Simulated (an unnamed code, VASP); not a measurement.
**TaN: VASP beside the unnamed code**

The input INCAR:

```
  PREC = Accurate
  ENCUT = 520
  EDIFF = 1E-8
  ISMEAR = -1
  SIGMA = 0.01
  LREAL = F
  LASPH = T
  NELM = 120
  ALGO = Normal
  ISIF = 2
  LWAVE = F
  LCHARG = F
  GGA = PS
  LEFG = T
  NBANDS = 33
  GGA_COMPAT = F
```

KPOINTS

```
Automatic mesh
0
Gamma
  6 6 9
```

Contents of POSCAR:

```
TaN
1.0
    5.2132634551      0.0000000000      0.0000000000
   -2.6066317275      4.5148185887      0.0000000000
    0.0000000000      0.0000000000      2.9206711674
Ta N
3 3
Direct
    0.3333333333      0.6666666667      0.5000000000
    0.6666666667      0.3333333333      0.5000000000
    0.0000000000      0.0000000000      0.0000000000
    0.3928500000      0.0000000000      0.0000000000
    0.6071500000      0.6071500000      0.0000000000
    0.0000000000      0.3928500000      0.0000000000
```

Input for the unnamed code:

```yaml
crystal:
  lattice:
    - [5.2132634551, 0.0, 0.0]
    - [-2.6066317275, 4.5148185887, 0.0]
    - [0.0, 0.0, 2.9206711674]
  atoms:
    - { symbol: Ta, position: [0.3333333333, 0.6666666667, 0.5] }
    - { symbol: Ta, position: [0.6666666667, 0.3333333333, 0.5] }
    - { symbol: Ta, position: [0.0, 0.0, 0.0] }
    - { symbol: "N", position: [0.39285, 0.0, 0.0] }
    - { symbol: "N", position: [0.60715, 0.60715, 0.0] }
    - { symbol: "N", position: [0.0, 0.39285, 0.0] }
kpoints:
  mp_grid: { grid: [6, 6, 9] }
scf:
  occupations: { method: fermi_dirac, width: 0.01 }
hamiltonian:
  xc: pbesol
  pseudopotentials: { kind: all_electron, datasets: crystal }
output:
  forces: true
  stress: true
  eigenvalues: true
  efg: { contact_densities: true }
```

Change from the starting cell: volume scaled by 1.01, crystal datasets.

Alike in both runs: task electric field gradients; functional PBEsol; k mesh 6 × 6 × 9; occupations fermi-dirac, width 0.01 eV; no spin polarisation.

|  | VASP | unnamed code |
| --- | --- | --- |
| version | VASP 6.6.1 | unnamed code |
| potentials or method | VASP PAW PBE potentials, release 64 (Ta_pv, N), cutoff 520 eV | all-electron PAW with datasets made for the crystal, scalar-relativistic |

VASP gave:

```
pressure (GPa)                                                : -6.1
traceless stress, the component that is largest in VASP (GPa) : -1.20
rms of the force components (eV/Å)                            : 0.006
size of Vzz on the site where it differs most (V/Å²)          : 173.7
```

Which values does the unnamed code return?

Pressure (GPa): -6.9; traceless stress, the component that is largest in VASP (GPa): -0.98; rms of the force components (eV/Å): 0.013; size of Vzz on the site where it differs most (V/Å²): 104.0.

VASP's potentials were made for PBE, not for PBEsol. Atom by atom the forces differ by 0.008 eV/Å (rms over components). The unnamed code ran all-electron here, and VASP with PAW potentials.

Spin-orbit coupling is off throughout.

How long it took:

- unnamed code: 80 s of wall time on 2 threads of an Arm Neoverse V1, started by `dft run input.yaml --threads 2 --pin off --max-ram 8192MiB --backend cpu --events-out ev --progress --plain --runs-dir out`.

Each run was timed once on a host shared with other jobs, which can slow it. A time includes anything else that the run computed. The unnamed code was a development build.
